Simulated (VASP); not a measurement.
Write the native input for VASP 6.6.1 that does the following.

- Task: single point
- Functional: PBE
- Potentials or basis: VASP PAW PBE potentials, release 64 (Be, H)
- Cutoff: 600 eV
- k mesh: 8 × 8 × 8
- Occupations: gaussian, width 0.02 eV
- Spin: no spin polarisation
- Dipole correction: no
- Further INCAR settings: ALGO = Normal; EDIFF = 1e-06; NBANDS = 13

The structure of BeH2 lies in POSCAR:

```
BeH2
1.0
   -2.0200998545      2.0200998545      3.0358960333
    2.0200998545     -2.0200998545      3.0358960333
    2.0200998545      2.0200998545     -3.0358960333
Be H
2 4
Direct
    0.7500000000      0.2500000000      0.5000000000
    0.0000000000      0.0000000000      0.0000000000
    0.0410067346      0.1250000000      0.4160067346
    0.3750000000      0.9589932654      0.0839932654
    0.8750000000      0.2910067346      0.9160067346
    0.7089932654      0.6250000000      0.5839932654
```

One way to write it, as run:

INCAR

```
PREC = Accurate ; ENCUT = 600
EDIFF = 1E-6 ; ISMEAR = 0
SIGMA = 0.02 ; LREAL = F
LASPH = T ; NELM = 120
ALGO = Normal ; ISIF = 2
LWAVE = F ; LCHARG = T
GGA = PE ; LELF = T
LVHAR = T ; NBANDS = 13
GGA_COMPAT = F
```

KPOINTS

```
Automatic mesh
0
Gamma
  8 8 8
```

Potentials or basis: VASP PAW PBE potentials, release 64 (Be, H).

The run is started by

```sh
$ cat potpaw_PBE.64/Be/POTCAR potpaw_PBE.64/H/POTCAR > POTCAR
$ mpirun -np 1 vasp_std > vasp.out
```

It gave:

```
Pressure               : 0.1 GPa
Largest force          : 0.008 eV/Å
Band gap on the k mesh : 4.75 eV (least direct gap 5.89 eV)
```

Run time: 58 s on 1 thread of Intel(R) Xeon(R) Processor (Emerald Rapids), on a shared host, peak memory 0.21 GiB.
